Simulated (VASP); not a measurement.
Crystal: Si4B.

```xyz
5
Lattice="-1.9185 1.9185 4.7112 1.9185 -1.9185 4.7112 1.9185 1.9185 -4.7112" Properties=species:S:1:pos:R:3 pbc="T T T"
Si    1.9185    0.0000    2.3556
Si    0.0000    1.9185    2.3556
Si    0.0000    0.0000    3.6251
Si    0.0000    0.0000    5.7973
B     0.0000    0.0000    0.0000
```

The cell was generated, and may not be a known phase.

* Program: VASP 6.6.1
* Task: relaxation of cell and atoms
* Functional: PBE
* Potentials or basis: VASP PAW PBE potentials, release 64 (Si, B)
* Cutoff: 500 eV
* k mesh: 6 × 6 × 6
* Occupations: gaussian, width 0.2 eV
* Spin: no spin polarisation

At the start: pressure 17.2 GPa; volume 13.87 Å³/atom.

Task: Where does the relaxation end?

Result: Over 11 steps the energy falls by 167.1 meV/atom and the volume is 16.65 Å³/atom (+20.0 %); space group I4/mmm (No. 139, to 0.1 Å) before and after.

Step by step:
| step | energy change (eV) | largest force (eV/Å) | pressure (GPa) | volume (Å³) |
| --- | --- | --- | --- | --- |
| 1 | 0.0000 | 0.5274 | 17.24 | 69.36 |
| 2 | -0.4223 | 0.9812 | -4.39 | 85.45 |
| 3 | -0.5100 | 0.6579 | 0.39 | 79.98 |
| 4 | -0.5313 | 0.0220 | 0.04 | 80.75 |
| 5 | -0.5315 | 0.0753 | 0.02 | 80.82 |
| 6 | -0.5571 | 0.1167 | -0.10 | 81.30 |
| 7 | -0.6553 | 0.2824 | -0.40 | 82.65 |
| 8 | -0.8019 | 0.5744 | -1.54 | 84.87 |
| 9 | -0.8315 | 0.0527 | -1.14 | 84.20 |
| 10 | -0.8323 | 0.0506 | -1.05 | 84.09 |
| 11 | -0.8357 | 0.0135 | -0.22 | 83.25 |

Final structure:
```
Si B
1.0
    -2.19765    2.19765    4.30913
     2.19765   -2.19765    4.30913
     2.19765    2.19765   -4.30913
Si B
4 1
Direct
  0.25000 0.75000 0.50000
  0.75000 0.25000 0.50000
  0.36798 0.36798 0.00000
  0.63202 0.63202 0.00000
  0.00000 0.00000 0.00000
```

Caveat: the volume moved by over 15 % at a fixed basis, so the end points are rough; an odd number of electrons without spin polarisation forces a metal; a magnetic or distorted state may lie lower.

Time and hardware: the PBE cell relaxation behind this (5 atoms in its input) needed 4.5 min on one MPI rank of Intel Xeon 8481C. Command: `mpirun -np 1 vasp_std > vasp.out`. The host was shared with other jobs.
